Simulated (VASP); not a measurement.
# SiGe (P1) in VASP: a series of runs

SiGe is run at these levels: r2SCAN; tasks: single point.

Everything below comes from runs of VASP 6.6.1. Logs are shortened: lines on timing, memory, paths and dates and some standing lists are left out, and cuts for length are marked.

## (1) The cell of the first run

The typed cell holds 16 atoms: a = 7.813 Å, b = 7.813 Å, c = 6.448 Å, α = 90.00°, β = 90.00°, γ = 120.00°.

## (2) Single point, r2SCAN

POSCAR reads:

```
SiGe
1.0
    7.8128746117      0.0000000001      0.0000000000
   -3.9064373059      6.7661478903      0.0000000000
    0.0000000000      0.0000000000      6.4478110316
Ge Si
8 8
Direct
    0.1694118762      0.3312559874      0.0018758304
    0.3362536246      0.1705562779      0.4968573031
    0.1561874808      0.8306049603     -0.0020504633
    0.3411211609      0.6732031392      0.5059903251
    0.6581906781      0.3374008427     -0.0049519131
    0.8346980401      0.1707917147      0.5105631948
    0.6733816396      0.8370576718      0.0046302536
    0.8396776267      0.6563174604      0.4987954802
    0.1675458383      0.3456253156      0.3709438736
    0.3211614975      0.1743310993      0.8619111157
    0.1777526642      0.8250019199      0.3643462857
    0.3307446671      0.6603043670      0.8702644933
    0.6492083104      0.3211146187      0.3720713880
    0.8427914744      0.1670084690      0.8905309060
    0.6588682838      0.8310063704      0.3743912451
    0.8288539671      0.6570188935      0.8703004745
```

INCAR.step1 reads:

```
SYSTEM = SiGe
PREC     = Accurate       ! precision mode
ENCUT    = 520            ! plane-wave cutoff, eV
ISMEAR   = -1             ! smearing method
SIGMA    = 0.146          ! smearing width, eV
LREAL    = Auto         
LASPH    = .TRUE.         ! aspherical terms in the spheres
NELM     = 80             ! most SCF steps
NBANDS   = 86             ! bands
GGA      = PE             ! functional
ALGO     = Normal         ! electronic algorithm
EDIFF    = 1E-4           ! SCF threshold, eV
LWAVE    = .TRUE.         ! write WAVECAR
LCHARG   = .FALSE.        ! write CHGCAR
```

INCAR.step2 reads:

```
SYSTEM = SiGe
PREC     = Accurate       ! precision mode
ENCUT    = 520            ! plane-wave cutoff, eV
EDIFF    = 1E-7           ! SCF threshold, eV
ISMEAR   = -1             ! smearing method
SIGMA    = 0.146          ! smearing width, eV
LREAL    = Auto         
LASPH    = .TRUE.         ! aspherical terms in the spheres
NELM     = 80             ! most SCF steps
ALGO     = Normal         ! electronic algorithm
ISIF     = 2              ! what is computed and relaxed
LWAVE    = .FALSE.        ! write WAVECAR
LCHARG   = .FALSE.        ! write CHGCAR
METAGGA  = R2SCAN         ! meta-GGA
LMIXTAU  = .TRUE.       
NBANDS   = 86             ! bands
ISTART   = 1
```

KPOINTS reads:

```
regular mesh
0
G
  3 3 2
  0 0 0
```

Potentials or basis: VASP PAW PBE potentials, release 64 (Ge_d, Si).

Run with:

```sh
$ cat potpaw_PBE.64/Ge_d/POTCAR potpaw_PBE.64/Si/POTCAR > POTCAR
$ cp INCAR.step1 INCAR
$ mpirun -np 1 vasp_std > vasp.out
$ cp INCAR.step2 INCAR
$ mpirun -np 1 vasp_std > vasp.out
```

OUTCAR:

```text
SYSTEM = SiGe
   PREC = Accurate
   ENCUT = 520
   EDIFF = 1E-7
   ISMEAR = -1
   LREAL = Auto
   LASPH = .TRUE.
   NELM = 80
   ISIF = 2
   METAGGA = R2SCAN
   ISTART = 1

 ion  position               nearest neighbor table
   1  0.169  0.331  0.002-  10 2.28  14 2.32   9 2.38  12 2.38
   2  0.336  0.171  0.497-  13 2.27  10 2.36   9 2.46  11 2.49
   3  0.156  0.831  0.998-  16 2.36  11 2.37  12 2.47  10 2.49
   4  0.341  0.673  0.506-  15 2.31  11 2.32  12 2.35   9 2.38
   5  0.658  0.337  0.995-  16 2.31  13 2.43  10 2.44  14 2.50
   6  0.835  0.171  0.511-   9 2.43  13 2.45  14 2.45  15 2.46
[... 8 lines left out ...]
  15  0.659  0.831  0.374-   4 2.31   7 2.39   6 2.46   8 2.54
  16  0.829  0.657  0.870-   5 2.31   3 2.36   8 2.40   7 2.43

  LATTYP: Found a hexagonal cell.
 ALAT       =     7.8128746117
 C/A-ratio  =     0.8252802396

  Lattice vectors:

 A1 = (   7.8128746117,   0.0000000001,   0.0000000000)
 A2 = (  -3.9064373059,   6.7661478903,   0.0000000000)
 A3 = (   0.0000000000,   0.0000000000,   6.4478110316)

Analysis of symmetry for initial positions (statically):
=====================================================================
 Subroutine PRICEL returns:
 Original cell was already a primitive cell.

 Routine SETGRP: Setting up the symmetry group for a
 hexagonal supercell.

 Subroutine GETGRP returns: Found  1 space group operations
 (whereof  1 operations were pure point group operations)
 out of a pool of 24 trial point group operations.

The static configuration has the point symmetry C_1 .

Analysis of symmetry for dynamics (positions and initial velocities):
=====================================================================
 Subroutine PRICEL returns:
 Original cell was already a primitive cell.

 Routine SETGRP: Setting up the symmetry group for a
 hexagonal supercell.

 Subroutine GETGRP returns: Found  1 space group operations
 (whereof  1 operations were pure point group operations)
 out of a pool of 24 trial point group operations.

The dynamic configuration has the point symmetry C_1 .

 Subroutine INISYM returns: Found  1 space group operations
 (whereof  1 operations are pure point group operations),
 and found     1 'primitive' translations

----------------------------------------------------------------------------------------

                                     Primitive cell

  volume of cell :     340.8511

  direct lattice vectors                    reciprocal lattice vectors
     7.812874612  0.000000000  0.000000000     0.127993863  0.073897291  0.000000000
    -3.906437306  6.766147890  0.000000000    -0.000000000  0.147794582  0.000000000
     0.000000000  0.000000000  6.447811032     0.000000000  0.000000000  0.155091394

  length of vectors
     7.812874612  7.812874612  6.447811032     0.147794582  0.147794582  0.155091394

  position of ions in fractional coordinates (direct lattice)
     0.169411876  0.331255987  0.001875830
     0.336253625  0.170556278  0.496857303
     0.156187481  0.830604960  0.997949537
     0.341121161  0.673203139  0.505990325
     0.658190678  0.337400843  0.995048087
     0.834698040  0.170791715  0.510563195
[... 8 lines left out ...]
     0.658868284  0.831006370  0.374391245
     0.828853967  0.657018894  0.870300474

  ion indices of the primitive-cell ions
   primitive index   ion index
                 1           1
                 2           2
                 3           3
                 4           4
                 5           5
                 6           6
[... 8 lines left out ...]
                15          15
                16          16

----------------------------------------------------------------------------------------

 KPOINTS: regular mesh

Automatic generation of k-mesh.
 Grid dimensions read from file:
 generate k-points for:    3    3    2

 Generating k-lattice:

  Cartesian coordinates                     Fractional coordinates (reciprocal lattice)
     0.042664621  0.024632430  0.000000000     0.333333333  0.000000000  0.000000000
    -0.000000000  0.049264861  0.000000000    -0.000000000  0.333333333  0.000000000
     0.000000000  0.000000000  0.077545697     0.000000000  0.000000000  0.500000000

  Length of vectors
     0.049264861  0.049264861  0.077545697

  Shift w.r.t. Gamma in fractional coordinates (k-lattice)
     0.000000000  0.000000000  0.000000000

 Subroutine IBZKPT returns following result:
 ===========================================

 Found     10 irreducible k-points:

 Following reciprocal coordinates:
            Coordinates               Weight
  0.000000  0.000000  0.000000      1.000000
  0.333333 -0.000000  0.000000      2.000000
 -0.000000  0.333333  0.000000      2.000000
 -0.333333  0.333333  0.000000      2.000000
  0.333333  0.333333  0.000000      2.000000
  0.000000  0.000000  0.500000      1.000000
  0.333333 -0.000000  0.500000      2.000000
 -0.000000  0.333333  0.500000      2.000000
 -0.333333  0.333333  0.500000      2.000000
  0.333333  0.333333  0.500000      2.000000
   k-points           NKPTS =     10   k-points in BZ     NKDIM =     10   number of bands    NBANDS=     86
   number of dos      NEDOS =    301   number of ions     NIONS =     16
   total plane-waves  NPLWV = 172800
   dimension x,y,z NGX =    60 NGY =   60 NGZ =   48
   dimension x,y,z NGXF=   120 NGYF=  120 NGZF=   96
   ions per type =               8   8
   NGX,Y,Z   is equivalent  to a cutoff of  12.77, 12.77, 12.38 a.u.
   NGXF,Y,Z  is equivalent  to a cutoff of  25.53, 25.53, 24.75 a.u.
 SYSTEM =  SiGe
   PREC   = accura    normal or accurate (medium, high low for compatibility)
   ISTART =      1    job   : 0-new  1-cont  2-samecut
   ICHARG =      0    charge: 1-file 2-atom 10-const
   ISPIN  =      1    spin polarized calculation?
   LNONCOLLINEAR =      F non collinear calculations
   LSORBIT =      F    spin-orbit coupling
   LASPH  =      T    aspherical Exc in radial PAW
   ENCUT  =  520.0 eV  38.22 Ry    6.18 a.u.  14.53 14.53 11.99*2*pi/ulx,y,z
   NELM   =     80;   NELMIN=  2; NELMDL=  0     # of ELM steps
   EDIFF  = 0.1E-06   stopping-criterion for ELM
   LREAL  =      T    real-space projection
   EDIFFG = 0.1E-05   stopping-criterion for IOM
   NSW    =      0    number of steps for IOM
   IBRION =     -1    ionic relax: 0-MD 1-quasi-New 2-CG
   NFREE  =      0    steps in history (QN), initial steepest desc. (CG)
   ISIF   =      2    stress and relaxation
   ISYM   =      2    0-nonsym 1-usesym 2-fastsym
   POTIM  = 0.5000    time-step for ionic-motion
   TEBEG  =    0.0;   TEEND  =   0.0 temperature during run
   PSTRESS=    0.0 pullay stress
   NELECT =     144.0000    total number of electrons
   NUPDOWN=      -1.0000    fix difference up-down
   EMIN   =  10.00;   EMAX   =-10.00  energy-range for DOS
   EFERMI =   0.00;   METHOD = LEGACY
   ISMEAR =    -1;   SIGMA  =   0.15  broadening in eV -4-tet -1-fermi 0-gaus
   EFERMI_NEDOS =   21; number of points for ismear=-14 and -15
   IALGO  =     38    algorithm
   IMIX   =      4    mixing-type and parameters
     AMIX     =   0.40;   BMIX     =  1.00
     AMIX_MAG =   1.60;   BMIX_MAG =  1.00
  volume/ion in A,a.u.               =      21.30       143.76
  Fermi-wavevector in a.u.,A,eV,Ry     =   1.228403  2.321345 20.530828  1.508973
  Thomas-Fermi vector in A             =   2.363330
   LORBIT       =      0    0 simple, 1 ext, 2 COOP (PROOUT), +10 PAW based schemes
   METAGGA = R2SCAN    functional components
   LHFCALC =     F    Hartree Fock is set to
   AEXX    =    0.0000 exact exchange contribution
   IVDW    =     0    specifies the selected vdW correction
   LEPSILON=     F    determine dielectric tensor
   LRPA    =     F    only Hartree local field effects (RPA)
 non-spin polarized calculation
  energy-cutoff  :      520.00
  volume of cell :      340.85
 maximum number of plane-waves:      9209
 NGX is ok and might be reduce to    60
   NGX = 29   NGY = 29   NGZ = 23

 number of electron     144.0000012 magnetization

 Free energy of the ion-electron system (eV)
  ---------------------------------------------------
  ext. energy  EPLUGINS =         0.00000000
  ---------------------------------------------------
  free energy    TOTEN  =      -179.90555368 eV

  energy without entropy =     -179.84811755  energy(sigma->0) =     -179.87683562

 E-fermi :   5.7454     XC(G=0): -10.3754

 val. band max:        5.6421568577   @ k =   0.0000   0.0000   0.0000
 cond. band min:       6.0268858867   @ k =   0.0000   0.0000   0.0000
 fundamental gap:      0.3847290290
 Fermi energy:         5.7453755957

 k-point     1 :       0.0000    0.0000    0.0000
  band No.  band energies     occupation
      1     -19.9161      2.00000
      2     -19.9076      2.00000
      3     -19.9021      2.00000
      4     -19.8727      2.00000
      5     -19.8700      2.00000
      6     -19.8548      2.00000
[... 76 lines left out ...]
     83       8.3946      0.00000
     84       8.7757      0.00000

 k-point     2 :       0.3333   -0.0000    0.0000
  band No.  band energies     occupation
      1     -19.9160      2.00000
      2     -19.9074      2.00000
      3     -19.9020      2.00000
      4     -19.8726      2.00000
      5     -19.8699      2.00000
      6     -19.8547      2.00000
[... 685 lines left out ...]
     83       8.7472      0.00000
     84       8.8432      0.00000

 k-point    10 :       0.3333    0.3333    0.5000
  band No.  band energies     occupation
      1     -19.9159      2.00000
      2     -19.9074      2.00000
      3     -19.9020      2.00000
      4     -19.8726      2.00000
      5     -19.8699      2.00000
      6     -19.8547      2.00000
[... 76 lines left out ...]
     83       8.9991      0.00000
     84       9.1056      0.00000
 [bands above 84 left out]

------------------------ aborting loop because EDIFF is reached ----------------------------------------

  FORCE on cell =-STRESS in cart. coord.  units (eV):
  Direction    XX          YY          ZZ          XY          YZ          ZX
  --------------------------------------------------------------------------------------
  -------------------------------------------------------------------------------------
  Total        0.9499253      0.2346615      1.9082751      1.8465973     -1.2168668     -1.2869618
  in kB        4.4651434      1.1030314      8.9698860      8.6799682     -5.7199073     -6.0493903
  external PRESSURE =       4.8460203 kB  Pullay stress =       0.0000000 kB

 VOLUME and BASIS-vectors are now :
 -----------------------------------------------------------------------------
  energy-cutoff  :      520.00
  volume of cell :      340.85
      direct lattice vectors                 reciprocal lattice vectors
     7.812874612  0.000000000  0.000000000     0.127993863  0.073897291  0.000000000
    -3.906437306  6.766147890  0.000000000    -0.000000000  0.147794582  0.000000000
     0.000000000  0.000000000  6.447811032     0.000000000  0.000000000  0.155091394

 POSITION                                       TOTAL-FORCE (eV/Angst)
 -----------------------------------------------------------------------------------
      0.02956      2.24133      0.01209        -0.608200      0.855401      0.336152
      1.96084      1.15401      3.20364        -1.437802     -0.873304     -0.325712
     -2.02443      5.62000      6.43459         0.779774      0.229820     -0.599908
      0.03531      4.55499      3.26253        -0.004390     -0.596700     -0.249010
      3.82433      2.28290      6.41588         0.405250     -1.209120      0.325912
      5.85420      1.15560      3.29201        -0.144284     -0.369074     -0.385977
[... 8 lines left out ...]
      1.90138      5.62271      2.41400         1.664892      0.426820      0.442691
      3.90913      4.44549      5.61153        -0.276721      0.861431      0.062031
 -----------------------------------------------------------------------------------
    total drift:                                0.005434     -0.010243     -0.010340

  FREE ENERGIE OF THE ION-ELECTRON SYSTEM (eV)
  ---------------------------------------------------
  free  energy   TOTEN  =      -179.9055536814 eV

  energy  without entropy=     -179.8481175522  energy(sigma->0) =     -179.87683562
```

Wall time 12 min (1 thread of Intel Xeon 6975P-C (Granite Rapids), shared host); peak memory 0.56 GiB.

Results:

* Free energy: -179.9056 eV
* Pressure: 0.5 GPa
* Largest force: 1.962 eV/Å
* Band gap on the k mesh: 0.38 eV

Forces on the atoms (eV/Å):
```
Ge  -0.608  0.855  0.336
Ge  -1.438 -0.873 -0.326
Ge   0.780  0.230 -0.600
Ge  -0.004 -0.597 -0.249
Ge   0.405 -1.209  0.326
Ge  -0.144 -0.369 -0.386
Ge  -0.374 -0.779 -0.404
Ge  -0.659  0.390 -0.533
Si   0.363 -0.684  0.421
Si   1.532 -1.144  0.441
Si  -1.274  0.780  0.599
Si  -0.115  0.884  0.737
Si   1.455  0.944 -0.136
Si  -1.306  0.283 -0.731
Si   1.665  0.427  0.443
Si  -0.277  0.861  0.062
```

Levels at points of the mesh, in eV from the valence-band top:
```
           k point  band 69  band 70  band 71  band 72  band 73  band 74  band 75  band 76
(0.00, 0.00, 0.00)    -1.55    -0.62    -0.20     0.00     0.38     0.51     0.55     0.64
(0.00, 0.00, 0.50)    -1.29    -1.27    -1.11    -0.86     0.53     0.64     0.65     0.73
```

Caveat: the k points lie up to 0.49 Å⁻¹ apart; the atoms stand as in a frame of molecular dynamics; the structure was generated, so it needn't be the stable form of SiGe; semilocal functionals underestimate gaps, and a narrow one can read as zero; the PAW data sets were made with another functional, which shifts forces and pressure a little. A k mesh can miss the band edges.

## (3) Single point, r2SCAN

POSCAR reads:

```
SiGe
1.0
    7.8128746117      0.0000000001      0.0000000000
   -3.9064373059      6.7661478903      0.0000000000
    0.0000000000      0.0000000000      6.4478110316
Ge Si
8 8
Direct
    0.1719764905      0.3308069874      0.0040187282
    0.3360031255      0.1728173872      0.4926913932
    0.1472144522      0.8283051288     -0.0056464124
    0.3483549045      0.6786273481      0.5110970194
    0.6492246036      0.3391810284     -0.0096245066
    0.8355086915      0.1742310424      0.5199372289
    0.6787529110      0.8393306047      0.0080856898
    0.8453321799      0.6467128817      0.4961583062
    0.1682754848      0.3546011762      0.3694611998
    0.3126301983      0.1764568288      0.8514537683
    0.1853670648      0.8204149673      0.3570597818
    0.3297833372      0.6581820368      0.8696918958
    0.6401794560      0.3134768903      0.3687977188
    0.8474373522      0.1687007169      0.9027288442
    0.6590560372      0.8307434438      0.3763709867
    0.8252878885      0.6515306895      0.8662452998
```

INCAR.step1 reads:

```
SYSTEM = SiGe
ALGO = Normal
EDIFF = 1E-4
ENCUT = 520
GGA = PE
ISMEAR = -1
LASPH = .TRUE.
LCHARG = .FALSE.
LREAL = Auto
LWAVE = .TRUE.
NBANDS = 86
NELM = 100
PREC = Accurate
SIGMA = 0.146
```

INCAR.step2 reads:

```
SYSTEM = SiGe
ALGO = Normal
EDIFF = 1E-6
ENCUT = 520
ISIF = 2
ISMEAR = -1
ISTART = 1
LASPH = .TRUE.
LCHARG = .FALSE.
LMIXTAU = .TRUE.
LREAL = Auto
LWAVE = .FALSE.
METAGGA = R2SCAN
NBANDS = 86
NELM = 100
PREC = Accurate
SIGMA = 0.146
```

KPOINTS reads:

```
k-points
0
G
  3 3 2
  0 0 0
```

Potentials or basis: VASP PAW PBE potentials, release 64 (Ge_d, Si).

Run with:

```sh
$ cat potpaw_PBE.64/Ge_d/POTCAR potpaw_PBE.64/Si/POTCAR > POTCAR
$ cp INCAR.step1 INCAR
$ mpirun -np 1 vasp_std > vasp.out
$ cp INCAR.step2 INCAR
$ mpirun -np 1 vasp_std > vasp.out
```

It took 10 min on 1 thread of Intel Xeon 6975P-C (Granite Rapids), shared host; peak memory 0.56 GiB.

Results (log left out):

- Free energy: -178.8056 eV
- Pressure: 1.1 GPa
- Largest force: 2.858 eV/Å
- Band gap on the k mesh: 0.28 eV

Forces on the atoms (eV/Å):
```
Ge  -0.957  1.373  0.519
Ge  -2.194 -1.266 -0.436
Ge   1.351  0.360 -0.684
Ge   0.018 -0.891 -0.424
Ge   0.703 -1.883  0.664
Ge  -0.087 -0.559 -0.713
Ge  -0.658 -1.101 -0.556
Ge  -0.985  0.688 -0.672
Si   0.490 -1.032  0.688
Si   2.212 -1.674  0.687
Si  -1.909  1.101  0.763
Si  -0.191  1.224  1.118
Si   2.213  1.383 -0.282
Si  -1.957  0.383 -1.149
Si   2.378  0.635  0.519
Si  -0.429  1.258 -0.043
```

Stress tensor (GPa, compression positive):
```
 1.09  1.43 -1.01
 1.43  0.56 -0.82
-1.01 -0.82  1.69
```

Levels at points of the mesh, in eV from the valence-band top:
```
           k point  band 69  band 70  band 71  band 72  band 73  band 74  band 75  band 76
(0.00, 0.00, 0.00)    -1.43    -0.70    -0.26     0.00     0.28     0.44     0.60     0.66
(0.00, 0.00, 0.50)    -1.38    -1.32    -1.06    -0.70     0.35     0.49     0.54     0.67
```

Caveat: the k points lie up to 0.49 Å⁻¹ apart; the atoms stand as in a frame of molecular dynamics; the structure was generated, so it needn't be the stable form of SiGe; semilocal functionals underestimate gaps, and a narrow one can read as zero; the PAW data sets were made with another functional, which shifts forces and pressure a little. A k mesh can miss the band edges.
